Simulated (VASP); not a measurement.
Here is a VASP 6.6.1 calculation.

Contents of INCAR:

```
ALGO = Normal
EDIFF = 1E-6
ENCUT = 400
GGA = PE
GGA_COMPAT = F
ISIF = 2
ISMEAR = 0
ISPIN = 2
ISYM = 0
LASPH = T
LCHARG = F
LORBIT = 11
LREAL = F
LWAVE = F
MAGMOM = 1
NBANDS = 12
NELM = 200
NELMDL = -8
PREC = Accurate
SIGMA = 0.005
```

Contents of KPOINTS:

```
k-points
0
Gamma
  1 1 1
```

The input POSCAR:

```
Al
1.0
   15.0000000000      0.0000000000      0.0000000000
    0.0000000000     15.5000000000      0.0000000000
    0.0000000000      0.0000000000     16.0000000000
Al
1
Direct
    0.5000000000      0.5000000000      0.5000000000
```

Potentials or basis: VASP PAW PBE potentials, release 64 (Al).

The run is started by

```console
$ cat potpaw_PBE.64/Al/POTCAR > POTCAR
$ mpirun -np 1 vasp_gam > vasp.out
```

Q: Estimate the net moment.

A: 1.00 μB per cell.

Q: What does it give for the site moments?

A: Al +0.14 μB.

The PBE single point behind this took 9 min of wall time on one MPI rank of Intel Xeon (Emerald Rapids). The host was shared with other jobs.
